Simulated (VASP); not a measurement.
**CsRe3: single point with PBE+D3(BJ)**

Crystal: CsRe3.

```xyz
4
Lattice="0.0000 3.2539 3.2539 3.2539 0.0000 3.2539 3.2539 3.2539 0.0000" Properties=species:S:1:pos:R:3 pbc="T T T"
Cs    0.0000    0.0000    0.0000
Re    3.2539    3.2539    3.2539
Re    1.6270    1.6270    1.6270
Re    4.8809    4.8809    4.8809
```

```
Program                : VASP 6.6.1
Task                   : single point
Functional             : PBE
Dispersion             : D3(BJ)
Potentials or basis    : VASP PAW PBE potentials, release 64 (Cs_sv, Re)
Cutoff                 : 600 eV
k mesh                 : 4 × 4 × 4
Occupations            : gaussian, width 0.1 eV
Spin                   : no spin polarisation
Dipole correction      : no
Further INCAR settings : ALGO = Normal; EDIFF = 1e-06; NBANDS = 23
```

```yaml
Pressure: 3.0 GPa
Band_gap_on_the_k_mesh: zero (bands 15 and 16 overlap by 1.04 eV)
Dispersion_energy_per_atom: -0.567 eV
```

Levels at points of the mesh, in eV from the Fermi level:
```
           k point  band 11  band 12  band 13  band 14  band 15  band 16  band 17  band 18  band 19  band 20
(0.00, 0.00, 0.00)    -0.58    -0.58    -0.58    -0.55    -0.55    -0.55     1.03     1.03     1.38     1.38
(0.50, 0.00, 0.00)    -2.18    -2.17    -2.17    -1.22    -1.22    -0.96     0.81     0.81     2.48     2.48
(0.50, 0.50, 0.00)    -1.87    -1.40    -1.40    -0.91    -0.11     0.52     0.78     0.78     1.26     2.35
```

Wall time 45 s on 1 thread of Intel Xeon 8259CL, with other jobs on the host, peak memory 0.25 GiB.

Caveat: the k points lie up to 0.42 Å⁻¹ apart, too coarse for converged energies and pressures of a metal; spin-orbit coupling is left out, which moves the levels of the heavy elements.
